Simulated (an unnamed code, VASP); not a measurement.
# One calculation of C, two programs

Contents of INCAR:

```
  PREC = Accurate
  ENCUT = 1300
  EDIFF = 1E-7
  ISMEAR = 0
  SIGMA = 0.1
  LREAL = False
  LASPH = True
  NELM = 120
  ALGO = Normal
  ISIF = 3
  LWAVE = False
  LCHARG = False
  GGA = PE
  IBRION = 2
  NSW = 90
  EDIFFG = -0.04
  GGA_COMPAT = False
  NELMIN = 4
```

The input KPOINTS:

```
regular mesh
0
Gamma
  10 10 6
```

The input POSCAR:

```
C
1.0
    1.7277330500      0.0000000000      0.0000000000
    0.0000000000      1.7277330500      0.0000000000
    0.0000000000      0.0000000000      3.7356940900
C
2
Direct
    0.0000000000      0.0000000000      0.8136955500
    0.0000000000      0.0000000000      0.1863044500
```

Input for the unnamed code:

```yaml
crystal:
  lattice:
    - [1.72773305, 0.0, 0.0]
    - [0.0, 1.72773305, 0.0]
    - [0.0, 0.0, 3.73569409]
  atoms:
    - { symbol: C, position: [0.0, 0.0, 0.81369555] }
    - { symbol: C, position: [0.0, 0.0, 0.18630445] }
basis:
  ecutwfc: 420
kpoints:
  mp_grid: { grid: [10, 10, 6] }
hamiltonian:
  xc: pbe
scf:
  occupations: { method: gaussian, width: 0.1 }
  lower_state_search: "off"
output:
  forces: true
  stress: true
  eigenvalues: true
relax:
  adjacent_minimum: "off"
  f_tol: 0.04
  max_steps: 70
  cell: { stress_tol: 0.4 }
```

Alike in both runs: task relaxation of cell and atoms; functional PBE; k mesh 10 × 10 × 6; occupations gaussian, width 0.1 eV; no spin polarisation.

```csv
,VASP,unnamed code
version,VASP 6.6.1,unnamed code
potentials or method,"VASP PAW PBE potentials, release 64 (C_h), cutoff 1300 eV","scalar-relativistic, plane waves, PAW"
valence electrons in the cell,8,8
```

|  | VASP | unnamed code | unnamed code less VASP |
| --- | --- | --- | --- |
| gap on the k mesh at the Fermi level, each at its own relaxed structure (eV) | none | none | - |
| relaxed volume (Å³/atom) | 7.11 | 8.24 | +1.130 |
| relaxed length of the cell vector where the two differ most in proportion (Å) | 4.448 | 5.141 | +0.6932 |

A gap of «none» marks a metal or a gap that the smearing closes. One of these differences is far larger than is usual between the two programs; its cause wasn't traced.

The k mesh is coarse, so the values compare programs but aren't converged. Noted on VASP's run: the volume moved by over 15 %.

How long it took:

|  | unnamed code | VASP |
| --- | --- | --- |
| wall time | 34 s | not given |
| run on | 1 thread | 1 core |
| processor | Arm Neoverse N1 | Intel Xeon Platinum 8259CL (Skylake/Cascade Lake) |
| launch command | `dft run input.yaml --threads 1 --pin off --max-ram 2560MiB --backend cpu --events-out ev --progress --plain --runs-dir out` | `mpirun -np 1 vasp_std > vasp.out` |

Each run was timed once on a shared host, so it is rough. The unnamed code's time covers its whole relaxation, of 23 steps. The unnamed code was a development build.
